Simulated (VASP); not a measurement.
# SnSe (Pnma) in VASP: single point with PBEsol

Aim: the single point of SnSe with PBEsol.

Everything below comes from runs of VASP 6.6.1. Logs are shortened: lines on timing, memory, paths and dates and some standing lists are left out, and cuts for length are marked.

## 1. The cell of the first run

Symmetry: Pnma, No. 62, orthorhombic system. Conventional cell: a = 11.435 Å, b = 4.154 Å, c = 4.356 Å, α = 90.00°, β = 90.00°, γ = 90.00°. Within 3.6 Å of Sn (site symmetry m) lie 6 Se at 2.75 to 3.42 Å and 2 Sn at 3.51 Å. Se (site symmetry m) has 6 Sn at 2.75 to 3.42 Å within 3.6 Å.

## 2. Single point, PBEsol

INCAR

```
SYSTEM = SnSe
PREC     = Accurate       ! precision mode
ENCUT    = 520            ! plane-wave cutoff, eV
EDIFF    = 1E-7           ! SCF threshold, eV
ISMEAR   = 0              ! smearing method
SIGMA    = 0.02           ! smearing width, eV
LREAL    = .FALSE.        ! projectors in reciprocal space
LASPH    = .TRUE.         ! aspherical terms in the spheres
NELM     = 80             ! most SCF steps
ALGO     = Normal         ! electronic algorithm
ISIF     = 2              ! what is computed and relaxed
LWAVE    = .FALSE.        ! write WAVECAR
LCHARG   = .FALSE.        ! write CHGCAR
GGA      = PS             ! functional
NBANDS   = 50             ! bands
```

KPOINTS

```
Automatic mesh
0
G
  2 4 4
  0 0 0
```

POSCAR

```
SnSe
1.0
   11.4353140423      0.0000000000      0.0000000000
    0.0000000000      4.1544993799      0.0000000000
    0.0000000000      0.0000000000      4.3561237752
Sn Se
4 4
Direct
    0.1182569515      0.2500000000      0.0937464411
    0.3817430485      0.7500000000      0.5937464411
    0.6182569515      0.2500000000      0.4062535589
    0.8817430485      0.7500000000      0.9062535589
    0.8574981419      0.2500000000      0.4768905585
    0.6425018581      0.7500000000      0.9768905585
    0.3574981419      0.2500000000      0.0231094415
    0.1425018581      0.7500000000      0.5231094415
```

Potentials or basis: VASP PAW PBE potentials, release 64 (Sn_d, Se).

On the command line:

```
> cat potpaw_PBE.64/Sn_d/POTCAR potpaw_PBE.64/Se/POTCAR > POTCAR
> mpirun -np 1 vasp_std > vasp.out
```

OUTCAR:

```text
SYSTEM = SnSe
   PREC = Accurate
   ENCUT = 520
   EDIFF = 1E-7
   ISMEAR = 0
   LREAL = .FALSE.
   LASPH = .TRUE.
   NELM = 80
   ISIF = 2
   GGA = PS

 ion  position               nearest neighbor table
   1  0.118  0.250  0.094-   7 2.75   8 2.81   8 2.81   8 3.25   8 3.25   4 3.51   4 3.51
   2  0.382  0.750  0.594-   8 2.75   7 2.81   7 2.81   7 3.25   7 3.25   3 3.51   3 3.51
   3  0.618  0.250  0.406-   5 2.75   6 2.81   6 2.81   6 3.25   6 3.25   2 3.51   2 3.51
   4  0.882  0.750  0.906-   6 2.75   5 2.81   5 2.81   5 3.25   5 3.25   1 3.51   1 3.51
   5  0.857  0.250  0.477-   3 2.75   4 2.81   4 2.81   4 3.25   4 3.25
   6  0.643  0.750  0.977-   4 2.75   3 2.81   3 2.81   3 3.25   3 3.25
   7  0.357  0.250  0.023-   1 2.75   2 2.81   2 2.81   2 3.25   2 3.25
   8  0.143  0.750  0.523-   2 2.75   1 2.81   1 2.81   1 3.25   1 3.25

  LATTYP: Found a simple orthorhombic cell.
 ALAT       =     4.1544993799
 B/A-ratio  =     1.0485315743
 C/A-ratio  =     2.7525131181

  Lattice vectors:

 A1 = (   0.0000000000,   4.1544993799,   0.0000000000)
 A2 = (   0.0000000000,   0.0000000000,   4.3561237752)
 A3 = (  11.4353140423,   0.0000000000,   0.0000000000)

Analysis of symmetry for initial positions (statically):
=====================================================================
 Subroutine PRICEL returns:
 Original cell was already a primitive cell.

 Routine SETGRP: Setting up the symmetry group for a
 simple orthorhombic supercell.

 Subroutine GETGRP returns: Found  8 space group operations
 (whereof  2 operations were pure point group operations)
 out of a pool of  8 trial point group operations.

The static configuration has the point symmetry S_2 .
 The point group associated with its full space group is D_2h.

Analysis of symmetry for dynamics (positions and initial velocities):
=====================================================================
 Subroutine PRICEL returns:
 Original cell was already a primitive cell.

 Routine SETGRP: Setting up the symmetry group for a
 simple orthorhombic supercell.

 Subroutine GETGRP returns: Found  8 space group operations
 (whereof  2 operations were pure point group operations)
 out of a pool of  8 trial point group operations.

The dynamic configuration has the point symmetry S_2 .
 The point group associated with its full space group is D_2h.

 Subroutine INISYM returns: Found  8 space group operations
 (whereof  2 operations are pure point group operations),
 and found     1 'primitive' translations

----------------------------------------------------------------------------------------

                                     Primitive cell

  volume of cell :     206.9508

  direct lattice vectors                    reciprocal lattice vectors
    11.435314042  0.000000000  0.000000000     0.087448407  0.000000000  0.000000000
     0.000000000  4.154499380  0.000000000     0.000000000  0.240702888  0.000000000
     0.000000000  0.000000000  4.356123775     0.000000000  0.000000000  0.229561888

  length of vectors
    11.435314042  4.154499380  4.356123775     0.087448407  0.240702888  0.229561888

  position of ions in fractional coordinates (direct lattice)
     0.118256952  0.250000000  0.093746441
     0.381743048  0.750000000  0.593746441
     0.618256952  0.250000000  0.406253559
     0.881743048  0.750000000  0.906253559
     0.857498142  0.250000000  0.476890559
     0.642501858  0.750000000  0.976890559
     0.357498142  0.250000000  0.023109441
     0.142501858  0.750000000  0.523109441

  ion indices of the primitive-cell ions
   primitive index   ion index
                 1           1
                 2           2
                 3           3
                 4           4
                 5           5
                 6           6
                 7           7
                 8           8

----------------------------------------------------------------------------------------

 KPOINTS: Automatic mesh

Automatic generation of k-mesh.
 Grid dimensions read from file:
 generate k-points for:    2    4    4

 Generating k-lattice:

  Cartesian coordinates                     Fractional coordinates (reciprocal lattice)
     0.043724204  0.000000000  0.000000000     0.500000000  0.000000000  0.000000000
     0.000000000  0.060175722  0.000000000     0.000000000  0.250000000  0.000000000
     0.000000000  0.000000000  0.057390472     0.000000000  0.000000000  0.250000000

  Length of vectors
     0.043724204  0.060175722  0.057390472

  Shift w.r.t. Gamma in fractional coordinates (k-lattice)
     0.000000000  0.000000000  0.000000000

 Subroutine IBZKPT returns following result:
 ===========================================

 Found     18 irreducible k-points:

 Following reciprocal coordinates:
            Coordinates               Weight
  0.000000  0.000000  0.000000      1.000000
  0.500000  0.000000  0.000000      1.000000
  0.000000  0.250000  0.000000      2.000000
  0.500000  0.250000  0.000000      2.000000
  0.000000  0.500000  0.000000      1.000000
  0.500000  0.500000  0.000000      1.000000
[... 10 lines left out ...]
  0.000000  0.500000  0.500000      1.000000
  0.500000  0.500000  0.500000      1.000000
   k-points           NKPTS =     18   k-points in BZ     NKDIM =     18   number of bands    NBANDS=     50
   number of dos      NEDOS =    301   number of ions     NIONS =      8
   total plane-waves  NPLWV =  92160
   dimension x,y,z NGX =    90 NGY =   32 NGZ =   32
   dimension x,y,z NGXF=   180 NGYF=   64 NGZF=   64
   ions per type =               4   4
   NGX,Y,Z   is equivalent  to a cutoff of  13.08, 12.81, 12.21 a.u.
   NGXF,Y,Z  is equivalent  to a cutoff of  26.17, 25.61, 24.42 a.u.
 SYSTEM =  SnSe
   PREC   = accura    normal or accurate (medium, high low for compatibility)
   ISTART =      0    job   : 0-new  1-cont  2-samecut
   ICHARG =      2    charge: 1-file 2-atom 10-const
   ISPIN  =      1    spin polarized calculation?
   LNONCOLLINEAR =      F non collinear calculations
   LSORBIT =      F    spin-orbit coupling
   LASPH  =      T    aspherical Exc in radial PAW
   ENCUT  =  520.0 eV  38.22 Ry    6.18 a.u.  21.26  7.72  8.10*2*pi/ulx,y,z
   NELM   =     80;   NELMIN=  2; NELMDL= -5     # of ELM steps
   EDIFF  = 0.1E-06   stopping-criterion for ELM
   LREAL  =      F    real-space projection
   EDIFFG = 0.1E-05   stopping-criterion for IOM
   NSW    =      0    number of steps for IOM
   IBRION =     -1    ionic relax: 0-MD 1-quasi-New 2-CG
   NFREE  =      0    steps in history (QN), initial steepest desc. (CG)
   ISIF   =      2    stress and relaxation
   ISYM   =      2    0-nonsym 1-usesym 2-fastsym
   POTIM  = 0.5000    time-step for ionic-motion
   TEBEG  =    0.0;   TEEND  =   0.0 temperature during run
   PSTRESS=    0.0 pullay stress
   NELECT =      80.0000    total number of electrons
   NUPDOWN=      -1.0000    fix difference up-down
   EMIN   =  10.00;   EMAX   =-10.00  energy-range for DOS
   EFERMI =   0.00;   METHOD = LEGACY
   ISMEAR =     0;   SIGMA  =   0.02  broadening in eV -4-tet -1-fermi 0-gaus
   EFERMI_NEDOS =   21; number of points for ismear=-14 and -15
   IALGO  =     38    algorithm
   IMIX   =      4    mixing-type and parameters
     AMIX     =   0.40;   BMIX     =  1.00
     AMIX_MAG =   1.60;   BMIX_MAG =  1.00
  volume/ion in A,a.u.               =      25.87       174.57
  Fermi-wavevector in a.u.,A,eV,Ry     =   1.192566  2.253623 19.350398  1.422214
  Thomas-Fermi vector in A             =   2.328601
   LORBIT       =      0    0 simple, 1 ext, 2 COOP (PROOUT), +10 PAW based schemes
   GGA     = PS    functional components
   LHFCALC =     F    Hartree Fock is set to
   AEXX    =    0.0000 exact exchange contribution
   IVDW    =     0    specifies the selected vdW correction
   LEPSILON=     F    determine dielectric tensor
   LRPA    =     F    only Hartree local field effects (RPA)
 non-spin polarized calculation
 Gauss-broadening in eV      SIGMA  =   0.02
  energy-cutoff  :      520.00
  volume of cell :      206.95
 maximum number of plane-waves:      5600
 NGX is ok and might be reduce to    90

 number of electron      79.9999989 magnetization

 Free energy of the ion-electron system (eV)
  ---------------------------------------------------
  ext. energy  EPLUGINS =         0.00000000
  ---------------------------------------------------
  free energy    TOTEN  =       -35.96878688 eV

  energy without entropy =      -35.96878688  energy(sigma->0) =      -35.96878688

 E-fermi :   5.5584     XC(G=0): -10.0329

 val. band max:        5.4499166898   @ k =   0.5000   0.0000   0.5000
 cond. band min:       6.1681188915   @ k =   0.0000   0.0000   0.0000
 fundamental gap:      0.7182022017
 Fermi energy:         5.5583521550

 k-point     1 :       0.0000    0.0000    0.0000
  band No.  band energies     occupation
      1     -15.6037      2.00000
      2     -15.5852      2.00000
      3     -15.5843      2.00000
      4     -15.5785      2.00000
      5     -15.5783      2.00000
      6     -15.5760      2.00000
[... 42 lines left out ...]
     49      10.2655      0.00000
     50      10.4659      0.00000

 k-point     2 :       0.5000    0.0000    0.0000
  band No.  band energies     occupation
      1     -15.5967      2.00000
      2     -15.5967      2.00000
      3     -15.5814      2.00000
      4     -15.5814      2.00000
      5     -15.5770      2.00000
      6     -15.5770      2.00000
[... 42 lines left out ...]
     49      10.6079      0.00000
     50      10.6079      0.00000

 k-point     3 :       0.0000    0.2500    0.0000
  band No.  band energies     occupation
      1     -15.5890      2.00000
      2     -15.5856      2.00000
      3     -15.5829      2.00000
      4     -15.5802      2.00000
      5     -15.5783      2.00000
      6     -15.5768      2.00000
[... 784 lines left out ...]
     49      11.4966      0.00000
     50      11.4970      0.00000

 k-point    18 :       0.5000    0.5000    0.5000
  band No.  band energies     occupation
      1     -15.6024      2.00000
      2     -15.6024      2.00000
      3     -15.6024      2.00000
      4     -15.6024      2.00000
      5     -15.5720      2.00000
      6     -15.5720      2.00000
[... 42 lines left out ...]
     49      12.1958      0.00000
     50      12.1964      0.00000

------------------------ aborting loop because EDIFF is reached ----------------------------------------

  FORCE on cell =-STRESS in cart. coord.  units (eV):
  Direction    XX          YY          ZZ          XY          YZ          ZX
  --------------------------------------------------------------------------------------
  -------------------------------------------------------------------------------------
  Total        0.6328569      0.0150257     -0.5104259      0.0000000      0.0000000      0.0000000
  in kB        4.8994701      0.1163264     -3.9516299      0.0000000      0.0000000      0.0000000
  external PRESSURE =       0.3547222 kB  Pullay stress =       0.0000000 kB

 VOLUME and BASIS-vectors are now :
 -----------------------------------------------------------------------------
  energy-cutoff  :      520.00
  volume of cell :      206.95
      direct lattice vectors                 reciprocal lattice vectors
    11.435314042  0.000000000  0.000000000     0.087448407  0.000000000  0.000000000
     0.000000000  4.154499380  0.000000000     0.000000000  0.240702888  0.000000000
     0.000000000  0.000000000  4.356123775     0.000000000  0.000000000  0.229561888

 POSITION                                       TOTAL-FORCE (eV/Angst)
 -----------------------------------------------------------------------------------
      1.35231      1.03862      0.40837         0.022397      0.000000      0.008016
      4.36535      3.11587      2.58643        -0.022397     -0.000000      0.008016
      7.06996      1.03862      1.76969         0.022397      0.000000     -0.008016
     10.08301      3.11587      3.94775        -0.022397      0.000000     -0.008016
      9.80576      1.03862      2.07739         0.013317     -0.000000      0.017090
      7.34721      3.11587      4.25546        -0.013317     -0.000000      0.017090
      4.08810      1.03862      0.10067         0.013317     -0.000000     -0.017090
      1.62955      3.11587      2.27873        -0.013317     -0.000000     -0.017090
 -----------------------------------------------------------------------------------
    total drift:                               -0.000000     -0.000000     -0.000000

  FREE ENERGIE OF THE ION-ELECTRON SYSTEM (eV)
  ---------------------------------------------------
  free  energy   TOTEN  =       -35.9687868810 eV

  energy  without entropy=      -35.9687868810  energy(sigma->0) =      -35.96878688
```

It took 2.5 min on 1 thread of Intel Xeon Platinum 8259CL at 2.50GHz (Skylake/Cascade Lake), shared host; peak memory 0.36 GiB.

Results:

```yaml
Free_energy: -35.9688 eV
Pressure: 0.0 GPa
Largest_force: 0.024 eV/Å
Band_gap_on_the_k_mesh: 0.72 eV (least direct gap 1.10 eV)
```

Forces in eV/Å, atoms in the order of the input:
```
Sn   0.022  0.000  0.008
Sn  -0.022  0.000  0.008
Sn   0.022  0.000 -0.008
Sn  -0.022  0.000 -0.008
Se   0.013  0.000  0.017
Se  -0.013  0.000  0.017
Se   0.013  0.000 -0.017
Se  -0.013  0.000 -0.017
```

Stress tensor (GPa, compression positive):
```
 0.49  0.00  0.00
 0.00  0.01  0.00
 0.00  0.00 -0.40
```

Levels at points of the mesh, in eV from the valence-band top:
| k point | band 37 | band 38 | band 39 | band 40 | band 41 | band 42 | band 43 | band 44 |
| --- | --- | --- | --- | --- | --- | --- | --- | --- |
| (0.00, 0.00, 0.00) | -1.44 | -1.10 | -0.52 | -0.38 | 0.72 | 3.17 | 3.26 | 3.28 |
| (0.50, 0.00, 0.00) | -1.75 | -1.75 | -0.39 | -0.39 | 2.76 | 2.76 | 2.93 | 2.93 |
| (0.00, 0.50, 0.00) | -0.80 | -0.80 | -0.42 | -0.42 | 1.08 | 1.08 | 1.60 | 1.60 |
| (0.50, 0.50, 0.00) | -0.71 | -0.71 | -0.71 | -0.71 | 1.60 | 1.60 | 1.60 | 1.60 |
| (0.00, 0.00, 0.50) | -0.59 | -0.59 | -0.06 | -0.06 | 1.40 | 1.40 | 1.61 | 1.61 |
| (0.50, 0.00, 0.50) | -0.25 | -0.25 | 0.00 | 0.00 | 1.32 | 1.32 | 1.68 | 1.68 |
| (0.00, 0.50, 0.50) | -2.19 | -2.19 | -1.34 | -1.34 | 2.81 | 2.81 | 3.24 | 3.24 |
| (0.50, 0.50, 0.50) | -1.41 | -1.41 | -1.41 | -1.41 | 2.58 | 2.58 | 2.58 | 2.58 |

Caveat: semilocal functionals underestimate gaps, and a narrow one can read as zero; the PAW data sets were made with another functional, which shifts forces and pressure a little; spin-orbit coupling is left out, which moves the levels of the heavy elements. A k mesh can miss the band edges.
